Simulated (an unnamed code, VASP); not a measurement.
# MoSeO in VASP and in the unnamed code

```
Mo O Se
1.0
     3.11952    0.00000    0.00000
    -1.55976    2.70159    0.00000
     0.00000    0.00000   29.71423
Mo O Se
1 1 1
Direct
  0.00000 0.00000 0.31166
  0.33333 0.66667 0.34529
  0.66667 0.33333 0.25171
```

Alike in both runs: task single point; functional r2SCAN; k mesh 12 × 12 × 1; occupations fermi-dirac, width 0.02 eV; no spin polarisation.

|  | VASP | unnamed code |
| --- | --- | --- |
| version | VASP 6.6.1 | unnamed code |
| potentials or method | VASP PAW PBE potentials, release 64 (Mo_sv, O, Se) | plane waves, PAW |
| plane-wave cutoff (eV) | 520 | 500 |
| valence electrons in the cell | 26 | 36 |

The unnamed code gave:

- rms of the force components (eV/Å): 0.001

**Question.** Estimate VASP's values.

**Answer.** rms of the force components (eV/Å): 0.025.

VASP's potentials were made for PBE, not for r2SCAN. Atom by atom the forces differ by 0.027 eV/Å (rms over components). VASP's potentials hold 26 valence electrons a cell and the unnamed code's 36, so a difference there can come from the potentials and not from the codes.

How long it took:

- unnamed code: 18 s of wall time on 2 threads of an Arm Neoverse V1, started by `dft run input.yaml --threads 2 --pin off --max-ram 2764MiB --backend cpu --events-out ev --progress --plain --runs-dir out`.

Each run was timed once on a host shared with other jobs, which can slow it. A time includes anything else that the run computed. The unnamed code was a development build.
